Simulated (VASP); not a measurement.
A run of VASP 6.6.1 is set up as follows.

INCAR

```
  ALGO = Normal
  EDIFF = 1E-7
  ENCUT = 520
  GGA = PE
  ISIF = 2
  ISMEAR = 0
  LASPH = T
  LCHARG = F
  LREAL = F
  LWAVE = F
  NBANDS = 35
  NELM = 80
  PREC = Accurate
  SIGMA = 0.05
```

Contents of KPOINTS:

```
k-points
0
Gamma
  6 6 8
```

File POSCAR:

```
SnO2
1.0
    4.9405222631      0.0000000000      0.0000000000
    0.0000000000      4.9405362667      0.0000000000
    0.0000000000      0.0000000000      3.0866914697
Sn O
2 4
Direct
    0.5000000000      0.5000000000      0.5000000000
    0.0000000000      0.0000000000      0.0000000000
    0.2819646748      0.3312350192      0.0000000000
    0.7819646748      0.1687649808      0.5000000000
    0.2180353252      0.8312350192      0.5000000000
    0.7180353252      0.6687649808      0.0000000000
```

Potentials or basis: VASP PAW PBE potentials, release 64 (Sn_d, O).

The run is started by

```sh
$ cat potpaw_PBE.64/Sn_d/POTCAR potpaw_PBE.64/O/POTCAR > POTCAR
$ mpirun -np 1 vasp_std > vasp.out
```

**Question.** Predict the pressure.

**Answer.** 3.0 GPa.

**Question.** Predict the largest force.

**Answer.** 0.163 eV/Å.

**Question.** Estimate the band gap on the k mesh.

**Answer.** 1.13 eV.

Stress tensor (GPa, compression positive):
```
-3.45  0.00  0.00
 0.00 -1.15  0.00
 0.00  0.00 13.72
```

Caveat: the cell differs from its parent crystal (atoms displaced along a vibrational mode, the cell strained); the stress differs along the axes, from -3 to 14 GPa; spin-orbit coupling is left out, which moves the levels of the heavy elements.

Timing: the PBE single point behind this (6 atoms in its input) took 86 s (wall time) on one MPI rank of Intel Xeon 6975P-C (Granite Rapids). The host was shared, so the time is rough.
